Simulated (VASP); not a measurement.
The system is HfTe5Mo.

```xyz
7
Lattice="0.0000 5.0668 5.0668 5.0668 0.0000 5.0668 5.0668 5.0668 0.0000" Properties=species:S:1:pos:R:3 pbc="T T T"
Hf    2.5334    2.5334    2.5334
Te    4.0563    4.0563    4.0563
Te    6.0774    6.0774    4.0563
Te    6.0774    4.0563    6.0774
Te    4.0563    6.0774    6.0774
Te    0.0000    0.0000    0.0000
Mo    7.6002    7.6002    7.6002
```

The cell was generated, and may not be a known phase.

* Program: VASP 6.6.1
* Task: relaxation of cell and atoms
* Functional: PBE
* Potentials or basis: VASP PAW PBE potentials, release 64 (Hf_pv, Te, Mo_sv)
* Cutoff: 500 eV
* k mesh: 3 × 3 × 3
* Occupations: gaussian, width 0.2 eV
* Spin: no spin polarisation

At the start: pressure 3.7 GPa; volume 37.17 Å³/atom.

Question: How do energy, volume and symmetry change on relaxing?

Answer: Over 5 steps the energy falls by 100.0 meV/atom and the volume is 42.08 Å³/atom (+13.2 %); space group F-43m (No. 216, to 0.1 Å) before and after.

Step by step:
| step | energy change (eV) | largest force (eV/Å) | pressure (GPa) | volume (Å³) |
| --- | --- | --- | --- | --- |
| 1 | 0.0000 | 2.4235 | 3.67 | 260.16 |
| 2 | -0.6800 | 0.4604 | 0.18 | 293.56 |
| 3 | -0.6918 | 0.2047 | 0.49 | 288.49 |
| 4 | -0.6918 | 0.2365 | 0.46 | 289.08 |
| 5 | -0.7000 | 0.0462 | -0.15 | 294.53 |

Final structure:
```cif
data_structure
_symmetry_space_group_name_H-M 'P 1'
_symmetry_Int_Tables_number 1
_cell_length_a 7.4682
_cell_length_b 7.4682
_cell_length_c 7.4682
_cell_angle_alpha 60.000
_cell_angle_beta 60.000
_cell_angle_gamma 60.000
_cell_volume 294.53
loop_
_atom_site_label
_atom_site_type_symbol
_atom_site_fract_x
_atom_site_fract_y
_atom_site_fract_z
_atom_site_occupancy
Hf1 Hf 0.25000 0.25000 0.25000 1
Te1 Te 0.39494 0.39494 0.39494 1
Te2 Te 0.39494 0.39494 0.81518 1
Te3 Te 0.39494 0.81518 0.39494 1
Te4 Te 0.81518 0.39494 0.39494 1
Te5 Te 0.00000 0.00000 0.00000 1
Mo1 Mo 0.75000 0.75000 0.75000 1
```

Caveat: the relaxation stopped at a loose force limit of 0.08 eV/Å, so its end isn't a converged minimum.

The PBE cell relaxation behind this (7 atoms in its input) took 10 min on one MPI rank of AMD EPYC 7R43 (Zen 3). Command: `mpirun -np 1 vasp_std > vasp.out`. The host was shared, so the time is rough.
